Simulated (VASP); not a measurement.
# Si12AgN16 (a cell with a defect) in VASP: settings compared

Si12AgN16 (a cell with a defect) is run at these levels: PBE, PBE0; tasks: single point.

Everything below comes from runs of VASP 6.6.1. Logs are shortened: lines on timing, memory, paths and dates and some standing lists are left out, and cuts for length are marked.

**1. The cell of the first run**

The cell holds a defect, 29 atoms: a = 7.663 Å, b = 7.663 Å, c = 5.852 Å, α = 90.00°, β = 90.00°, γ = 120.00°.

**2. Single point, PBE**

The input, INCAR:

```
SYSTEM = Si12AgN16
PREC     = Accurate       ! precision mode
ENCUT    = 520            ! plane-wave cutoff, eV
EDIFF    = 1E-6           ! SCF threshold, eV
ISMEAR   = -1             ! smearing method
SIGMA    = 0.01           ! smearing width, eV
LREAL    = .FALSE.        ! projectors in reciprocal space
LASPH    = .TRUE.         ! aspherical terms in the spheres
NELM     = 120            ! most SCF steps
ALGO     = Normal         ! electronic algorithm
ISIF     = 2              ! what is computed and relaxed
LWAVE    = .FALSE.        ! write WAVECAR
LCHARG   = .FALSE.        ! write CHGCAR
GGA      = PE             ! functional
NBANDS   = 90             ! bands
NELECT   = 138.0        
GGA_COMPAT= .FALSE.
```

The input, KPOINTS:

```
regular mesh
0
G
  1 1 1
  0 0 0
```

The input, POSCAR:

```
Si12AgN16
1.0
    7.6633883300      0.0000000000      0.0000000000
   -3.8316941700      6.6366889800      0.0000000000
    0.0000000000      0.0000000000      5.8522780000
Si N Ag
12 16 1
Direct
    0.2280341793      0.8219796071      0.3732818229
    0.4096620343      0.2336277931      0.1206395185
    0.8234415112      0.5910670233      0.1206531884
    0.1787238144      0.4072759788      0.3732802850
    0.5934383915      0.7726913248      0.3732866074
    0.7670895291      0.1772884044      0.1206427651
    0.2280498829      0.8219919626      0.8680011442
    0.4070968106      0.2289890342      0.6206425942
    0.8213730922      0.5936235692      0.6206542136
    0.1787180191      0.4072800470      0.8680062704
    0.5934239298      0.7726848456      0.8679989228
    0.7717119103      0.1793593166      0.6206499418
    0.3334012680      0.6673119704      0.3691723120
    0.6667319864      0.3339977219      0.1206738641
    0.9645085584      0.6660822909      0.3709700735
    0.2897202171      0.9656654123      0.1206364428
    0.6754413905      0.7110263889      0.1206419107
    0.3346093159      0.2996361598      0.3709569163
    0.0350459231      0.3252510411      0.1206453282
    0.7010421500      0.0362213750      0.3709605046
    0.3333900725      0.6673026284      0.8720699871
    0.6667291668      0.3340004341      0.6206714719
    0.9645045925      0.6660795787      0.8703349362
    0.2940552738      0.9652421591      0.6206398602
    0.6706880926      0.7066913960      0.6206432777
    0.3346256424      0.2996500222      0.8703243421
    0.0354683785      0.3300459019      0.6206403729
    0.7010416832      0.0362212243      0.8703299809
    0.0001043240      0.0007645379      0.1207386252
```

Potentials or basis: VASP PAW PBE potentials, release 64 (Si, N, Ag).

On the command line:

```console
> cat potpaw_PBE.64/Si/POTCAR potpaw_PBE.64/N/POTCAR potpaw_PBE.64/Ag/POTCAR > POTCAR
> mpirun -np 1 vasp_gam > vasp.out
```

OUTCAR:

```text
SYSTEM = Si12AgN16
   PREC = Accurate
   ENCUT = 520
   EDIFF = 1E-6
   ISMEAR = -1
   LREAL = .FALSE.
   LASPH = .TRUE.
   NELM = 120
   ISIF = 2
   GGA = PE
   NELECT = 138.0

 ion  position               nearest neighbor table
   1  0.228  0.822  0.373-  24 1.73  13 1.74  15 1.76  16 1.76   7 2.90   7 2.96   5 3.01   4 3.01
                             9 3.07   8 3.07   3 3.07  29 3.08   2 3.11
   2  0.410  0.234  0.121-  14 1.72  26 1.74  18 1.74  16 1.78  29 2.73   8 2.93   8 2.93   6 2.98
                             3 2.98   4 3.07  10 3.07   7 3.11   1 3.11
   3  0.823  0.591  0.121-  14 1.72  23 1.74  15 1.74  17 1.78  29 2.73   9 2.93   9 2.93   6 2.98
                             2 2.98   1 3.07   7 3.07   5 3.11  11 3.11
   4  0.179  0.407  0.373-  27 1.73  13 1.74  18 1.76  19 1.76  10 2.90  10 2.96   1 3.01   5 3.01
                             8 3.07  12 3.07   2 3.07  29 3.08   6 3.11
   5  0.593  0.773  0.373-  25 1.73  13 1.74  20 1.76  17 1.76  11 2.90  11 2.96   1 3.01   4 3.01
                            12 3.07   9 3.07   6 3.07  29 3.08   3 3.11
   6  0.767  0.177  0.121-  14 1.72  28 1.74  20 1.74  19 1.78  29 2.73  12 2.93  12 2.93   2 2.98
                             3 2.98   5 3.07  11 3.07  10 3.11   4 3.11
   7  0.228  0.822  0.868-  24 1.73  21 1.74  23 1.76  16 1.76   1 2.90   1 2.96  11 3.01  10 3.01
                             9 3.07   8 3.07   3 3.07  29 3.08   2 3.11
   8  0.407  0.229  0.621-  22 1.73  26 1.74  18 1.74  24 1.76   2 2.93   2 2.93  12 3.00   9 3.00
                             4 3.07  10 3.07   7 3.07   1 3.07
   9  0.821  0.594  0.621-  22 1.73  23 1.74  15 1.74  25 1.76   3 2.93   3 2.93  12 3.00   8 3.00
                             1 3.07   7 3.07  11 3.07   5 3.07
  10  0.179  0.407  0.868-  27 1.73  21 1.74  26 1.76  19 1.76   4 2.90   4 2.96   7 3.01  11 3.01
                             8 3.07  12 3.07   2 3.07  29 3.08   6 3.11
  11  0.593  0.773  0.868-  25 1.73  21 1.74  28 1.76  17 1.76   5 2.90   5 2.96   7 3.01  10 3.01
                            12 3.07   9 3.07   6 3.07  29 3.08   3 3.11
  12  0.772  0.179  0.621-  22 1.73  28 1.74  20 1.74  27 1.76   6 2.93   6 2.93   8 3.00   9 3.00
                            11 3.07   5 3.07  10 3.07   4 3.07
  13  0.333  0.667  0.369-   1 1.74   5 1.74   4 1.74
  14  0.667  0.334  0.121-   6 1.72   2 1.72   3 1.72
  15  0.965  0.666  0.371-   3 1.74   9 1.74   1 1.76
  16  0.290  0.966  0.121-   7 1.76   1 1.76   2 1.78  29 2.37
  17  0.675  0.711  0.121-   5 1.76  11 1.76   3 1.78  29 2.37
  18  0.335  0.300  0.371-   2 1.74   8 1.74   4 1.76
  19  0.035  0.325  0.121-   4 1.76  10 1.76   6 1.78  29 2.36
  20  0.701  0.036  0.371-   6 1.74  12 1.74   5 1.76
  21  0.333  0.667  0.872-  10 1.74  11 1.74   7 1.74
  22  0.667  0.334  0.621-   9 1.73  12 1.73   8 1.73
  23  0.965  0.666  0.870-   3 1.74   9 1.74   7 1.76
  24  0.294  0.965  0.621-   7 1.73   1 1.73   8 1.76
  25  0.671  0.707  0.621-   5 1.73  11 1.73   9 1.76
  26  0.335  0.300  0.870-   2 1.74   8 1.74  10 1.76
  27  0.035  0.330  0.621-   4 1.73  10 1.73  12 1.76
  28  0.701  0.036  0.870-   6 1.74  12 1.74  11 1.76
  29  0.000  0.001  0.121-  19 2.36  16 2.37  17 2.37   6 2.73   2 2.73   3 2.73   4 3.08  10 3.08
                             5 3.08   1 3.08  11 3.08   7 3.08

  LATTYP: Found a hexagonal cell.
 ALAT       =     7.6633883300
 C/A-ratio  =     0.7636671597

  Lattice vectors:

 A1 = (   7.6633883300,   0.0000000000,   0.0000000000)
 A2 = (  -3.8316941700,   6.6366889800,   0.0000000000)
 A3 = (   0.0000000000,   0.0000000000,   5.8522780000)

Analysis of symmetry for initial positions (statically):
=====================================================================
 Subroutine PRICEL returns:
 Original cell was already a primitive cell.

 Routine SETGRP: Setting up the symmetry group for a
 hexagonal supercell.

 Subroutine GETGRP returns: Found  1 space group operations
 (whereof  1 operations were pure point group operations)
 out of a pool of 24 trial point group operations.

The static configuration has the point symmetry C_1 .

Analysis of symmetry for dynamics (positions and initial velocities):
=====================================================================
 Subroutine PRICEL returns:
 Original cell was already a primitive cell.

 Routine SETGRP: Setting up the symmetry group for a
 hexagonal supercell.

 Subroutine GETGRP returns: Found  1 space group operations
 (whereof  1 operations were pure point group operations)
 out of a pool of 24 trial point group operations.

The dynamic configuration has the point symmetry C_1 .

 Subroutine INISYM returns: Found  1 space group operations
 (whereof  1 operations are pure point group operations),
 and found     1 'primitive' translations

----------------------------------------------------------------------------------------

                                     Primitive cell

  volume of cell :     297.6441

  direct lattice vectors                    reciprocal lattice vectors
     7.663388330  0.000000000  0.000000000     0.130490582  0.075338772  0.000000000
    -3.831694170  6.636688980  0.000000000     0.000000000  0.150677545  0.000000000
     0.000000000  0.000000000  5.852278000     0.000000000  0.000000000  0.170873632

  length of vectors
     7.663388330  7.663388339  5.852278000     0.150677545  0.150677545  0.170873632

  position of ions in fractional coordinates (direct lattice)
     0.228034179  0.821979607  0.373281823
     0.409662034  0.233627793  0.120639518
     0.823441511  0.591067023  0.120653188
     0.178723814  0.407275979  0.373280285
     0.593438392  0.772691325  0.373286607
     0.767089529  0.177288404  0.120642765
[... 21 lines left out ...]
     0.701041683  0.036221224  0.870329981
     0.000104324  0.000764538  0.120738625

  ion indices of the primitive-cell ions
   primitive index   ion index
                 1           1
                 2           2
                 3           3
                 4           4
                 5           5
                 6           6
[... 21 lines left out ...]
                28          28
                29          29

----------------------------------------------------------------------------------------

 KPOINTS: regular mesh

Automatic generation of k-mesh.
 Grid dimensions read from file:
 generate k-points for:    1    1    1

 Generating k-lattice:

  Cartesian coordinates                     Fractional coordinates (reciprocal lattice)
     0.130490582  0.075338772  0.000000000     1.000000000  0.000000000  0.000000000
     0.000000000  0.150677545  0.000000000     0.000000000  1.000000000  0.000000000
     0.000000000  0.000000000  0.170873632     0.000000000  0.000000000  1.000000000

  Length of vectors
     0.150677545  0.150677545  0.170873632

  Shift w.r.t. Gamma in fractional coordinates (k-lattice)
     0.000000000  0.000000000  0.000000000

 Subroutine IBZKPT returns following result:
 ===========================================

 Found      1 irreducible k-points:

 Following reciprocal coordinates:
            Coordinates               Weight
  0.000000  0.000000  0.000000      1.000000
   k-points           NKPTS =      1   k-points in BZ     NKDIM =      1   number of bands    NBANDS=     90
   number of dos      NEDOS =    301   number of ions     NIONS =     29
   total plane-waves  NPLWV = 172800
   dimension x,y,z NGX =    60 NGY =   60 NGZ =   48
   dimension x,y,z NGXF=   120 NGYF=  120 NGZF=   96
   ions per type =              12  16   1
   NGX,Y,Z   is equivalent  to a cutoff of  13.02, 13.02, 13.64 a.u.
   NGXF,Y,Z  is equivalent  to a cutoff of  26.03, 26.03, 27.27 a.u.
 SYSTEM =  Si12AgN16
   PREC   = accura    normal or accurate (medium, high low for compatibility)
   ISTART =      0    job   : 0-new  1-cont  2-samecut
   ICHARG =      2    charge: 1-file 2-atom 10-const
   ISPIN  =      1    spin polarized calculation?
   LNONCOLLINEAR =      F non collinear calculations
   LSORBIT =      F    spin-orbit coupling
   LASPH  =      T    aspherical Exc in radial PAW
   ENCUT  =  520.0 eV  38.22 Ry    6.18 a.u.  14.25 14.25 10.88*2*pi/ulx,y,z
   NELM   =    120;   NELMIN=  2; NELMDL= -5     # of ELM steps
   EDIFF  = 0.1E-05   stopping-criterion for ELM
   LREAL  =      F    real-space projection
   EDIFFG = 0.1E-04   stopping-criterion for IOM
   NSW    =      0    number of steps for IOM
   IBRION =     -1    ionic relax: 0-MD 1-quasi-New 2-CG
   NFREE  =      0    steps in history (QN), initial steepest desc. (CG)
   ISIF   =      2    stress and relaxation
   ISYM   =      2    0-nonsym 1-usesym 2-fastsym
   POTIM  = 0.5000    time-step for ionic-motion
   TEBEG  =    0.0;   TEEND  =   0.0 temperature during run
   PSTRESS=    0.0 pullay stress
   NELECT =     138.0000    total number of electrons
   NUPDOWN=      -1.0000    fix difference up-down
   EMIN   =  10.00;   EMAX   =-10.00  energy-range for DOS
   EFERMI =   0.00;   METHOD = LEGACY
   ISMEAR =    -1;   SIGMA  =   0.01  broadening in eV -4-tet -1-fermi 0-gaus
   EFERMI_NEDOS =   21; number of points for ismear=-14 and -15
   IALGO  =     38    algorithm
   IMIX   =      4    mixing-type and parameters
     AMIX     =   0.40;   BMIX     =  1.00
     AMIX_MAG =   1.60;   BMIX_MAG =  1.00
  volume/ion in A,a.u.               =      10.26        69.26
  Fermi-wavevector in a.u.,A,eV,Ry     =   1.267074  2.394423 21.843847  1.605477
  Thomas-Fermi vector in A             =   2.400242
   LORBIT       =      0    0 simple, 1 ext, 2 COOP (PROOUT), +10 PAW based schemes
   GGA     = PE    functional components
   LHFCALC =     F    Hartree Fock is set to
   AEXX    =    0.0000 exact exchange contribution
   IVDW    =     0    specifies the selected vdW correction
   LEPSILON=     F    determine dielectric tensor
   LRPA    =     F    only Hartree local field effects (RPA)
 non-spin polarized calculation
  energy-cutoff  :      520.00
  volume of cell :      297.64
 maximum number of plane-waves:      3980
 NGX is ok and might be reduce to    60
   NGX = 29   NGY = 29   NGZ = 21

 number of electron     138.0000001 magnetization

 Free energy of the ion-electron system (eV)
  ---------------------------------------------------
  ext. energy  EPLUGINS =         0.00000000
  ---------------------------------------------------
  free energy    TOTEN  =      -233.85811172 eV

  energy without entropy =     -233.85811172  energy(sigma->0) =     -233.85811172

 E-fermi :   7.4627     XC(G=0): -11.0828

 val. band max:        7.2085759190   @ k =   0.0000   0.0000   0.0000
 cond. band min:      10.6942764304   @ k =   0.0000   0.0000   0.0000
 fundamental gap:      3.4857005115
 Fermi energy:         7.4627038739

 k-point     1 :       0.0000    0.0000    0.0000
  band No.  band energies     occupation
      1     -10.8108      2.00000
      2      -9.4287      2.00000
      3      -9.4283      2.00000
      4      -8.7077      2.00000
      5      -8.6103      2.00000
      6      -8.6100      2.00000
[... 73 lines left out ...]
     80      12.7256      0.00000
     81      13.3897      0.00000
 [bands above 81 left out]

------------------------ aborting loop because EDIFF is reached ----------------------------------------

  FORCE on cell =-STRESS in cart. coord.  units (eV):
  Direction    XX          YY          ZZ          XY          YZ          ZX
  --------------------------------------------------------------------------------------
  -------------------------------------------------------------------------------------
  Total      -12.6804553    -12.6827570     13.8326585     -0.0049567      0.0011098     -0.0000341
  in kB      -68.2571549    -68.2695447     74.4593070     -0.0266810      0.0059741     -0.0001833
  external PRESSURE =     -20.6891309 kB  Pullay stress =       0.0000000 kB

 VOLUME and BASIS-vectors are now :
 -----------------------------------------------------------------------------
  energy-cutoff  :      520.00
  volume of cell :      297.64
      direct lattice vectors                 reciprocal lattice vectors
     7.663388330  0.000000000  0.000000000     0.130490582  0.075338772  0.000000000
    -3.831694170  6.636688980  0.000000000     0.000000000  0.150677545  0.000000000
     0.000000000  0.000000000  5.852278000     0.000000000  0.000000000  0.170873632

 POSITION                                       TOTAL-FORCE (eV/Angst)
 -----------------------------------------------------------------------------------
     -1.40206      5.45522      2.18455        -0.001692      0.002974     -0.006746
      2.24421      1.55051      0.70602        -0.006973     -0.007448      0.000086
      4.04556      3.92273      0.70610        -0.001352      0.011201     -0.000847
     -0.19093      2.70296      2.18454        -0.000337     -0.001046     -0.004064
      1.58703      5.12811      2.18458         0.001713      0.001968     -0.007056
      5.19919      1.17661      0.70604         0.007310     -0.005884      0.000738
[... 21 lines left out ...]
      5.23357      0.24039      5.09341         0.005292      0.000802      0.000576
     -0.00213      0.00507      0.70660         0.001741     -0.008100     -0.000695
 -----------------------------------------------------------------------------------
    total drift:                               -0.000195      0.000472     -0.000310

  FREE ENERGIE OF THE ION-ELECTRON SYSTEM (eV)
  ---------------------------------------------------
  free  energy   TOTEN  =      -233.8581117203 eV

  energy  without entropy=     -233.8581117203  energy(sigma->0) =     -233.85811172
```

Run time: 59 s. Hardware: 1 thread of Intel Xeon 8481C, shared host; peak memory 0.41 GiB.

What came out:

| Quantity | Value |
| --- | --- |
| Free energy | -233.8581 eV |
| Largest force | 0.011 eV/Å |

Forces on the atoms (eV/Å):
```
Si  -0.002  0.003 -0.007
Si  -0.007 -0.007  0.000
Si  -0.001  0.011 -0.001
Si   0.000 -0.001 -0.004
Si   0.002  0.002 -0.007
Si   0.007 -0.006  0.001
Si  -0.005  0.001  0.006
Si  -0.009 -0.002  0.000
Si   0.003  0.010  0.000
Si   0.001 -0.004  0.004
Si   0.004  0.003  0.007
Si   0.008 -0.008 -0.001
N   -0.001  0.000  0.001
N    0.000  0.000 -0.001
N   -0.005  0.004 -0.002
N   -0.007 -0.001  0.001
N    0.003  0.006  0.000
N    0.000 -0.005  0.000
N    0.003 -0.001  0.000
N    0.006  0.002  0.000
N    0.000  0.002  0.001
N   -0.001 -0.001 -0.001
N   -0.003  0.005  0.002
N    0.001  0.002  0.000
N    0.002 -0.003  0.000
N   -0.002 -0.004  0.001
N   -0.004 -0.001  0.000
N    0.005  0.001  0.001
Ag   0.002 -0.008 -0.001
```

Caveat: the k points lie up to 1.07 Å⁻¹ apart, too coarse for converged energies, forces and pressures; the cell carries a net charge on a neutralising background, which shifts energy and pressure; the cell is charged against a uniform background, so pressure and absolute levels hang on convention.

(Continued in part 2 of 2.)
